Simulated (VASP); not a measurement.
A run of VASP 6.6.1 is set up as follows.

INCAR

```
SYSTEM = PbBr2F2
  PREC = Accurate
  ENCUT = 520
  EDIFF = 1E-6
  ISMEAR = 1
  SIGMA = 0.15
  LREAL = .False.
  LASPH = .True.
  NELM = 120
  ALGO = Normal
  ISIF = 2
  LWAVE = .False.
  LCHARG = .False.
  GGA = PE
  NBANDS = 29
  GGA_COMPAT = .False.
```

KPOINTS

```
Automatic mesh
0
Gamma
  4 3 2
  0 0 0
```

POSCAR

```
PbBr2F2
1.0
    4.2273240000      0.0410690000      0.0453920000
    0.0410690000      4.4420400000     -0.0391960000
    0.0824220000     -0.0711730000      7.5948810000
Pb F Br
1 2 2
Direct
    0.4891521796     -0.0058114439      0.8319492588
    0.9665212178      1.0293359314      0.9749686032
    0.6506802468      0.5121059675      0.8834667492
    0.9945146572      0.5464637044      0.6020310499
    0.4770467737     -0.0344858480      0.3889862376
```

Potentials or basis: VASP PAW PBE potentials, release 64 (Pb_d, F, Br).

Launch:

```bash
$ cat potpaw_PBE.64/Pb_d/POTCAR potpaw_PBE.64/F/POTCAR potpaw_PBE.64/Br/POTCAR > POTCAR
$ mpirun -np 1 vasp_std > vasp.out
```

(1) What does it give for the largest force?

(2) What does it give for the band gap on the k mesh?

Results:

(1) 0.716 eV/Å.

(2) zero (bands 21 and 22 overlap by 0.07 eV).

Caveat: the k points lie up to 0.47 Å⁻¹ apart; spin-orbit coupling is left out, which moves the levels of the heavy elements.

Timing: the PBE single point behind this (5 atoms in its input) took 1.9 min of wall time on one MPI rank of Intel Xeon (Emerald Rapids). The host was shared with other jobs.
